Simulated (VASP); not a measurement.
A run of VASP 6.6.1:

Contents of INCAR:

```
SYSTEM = HfTe2
  PREC = Accurate
  ENCUT = 400
  EDIFF = 1E-6
  ISMEAR = 0
  SIGMA = 0.1
  LREAL = .FALSE.
  LASPH = .TRUE.
  NELM = 120
  ALGO = Normal
  ISIF = 2
  LWAVE = .FALSE.
  LCHARG = .FALSE.
  LDIPOL = .TRUE.
  IDIPOL = 3
  DIPOL = 0.5 0.5 0.500
  GGA = PE
  IVDW = 12
  NBANDS = 18
  GGA_COMPAT = .FALSE.
  NELMDL = -8
```

File KPOINTS:

```
Automatic mesh
0
G
  12 12 1
  0 0 0
```

The input POSCAR:

```
HfTe2
1.0
    3.8010000000      0.0000000000      0.0000000000
   -1.9005000000      3.2917625598      0.0000000000
    0.0000000000      0.0000000000     32.0000000000
Hf Te
1 2
Direct
    0.0000000000      0.0000000000      0.5000000000
    0.3333333333      0.6666666667      0.5580312500
    0.6666666667      0.3333333333      0.4419687500
```

Potentials or basis: VASP PAW PBE potentials, release 64 (Hf_pv, Te).

Run with:

```bash
$ cat potpaw_PBE.64/Hf_pv/POTCAR potpaw_PBE.64/Te/POTCAR > POTCAR
$ mpirun -np 1 vasp_std > vasp.out
```

Hardware: 1 thread of Intel Xeon 8481C, on a shared host.

Problem. How long does it take, and how much memory?

Solution. Run time: 2.9 min on 1 thread of Intel Xeon 8481C (shared host), peak memory 0.46 GiB. Counts: scf iterations 25, k points 19.
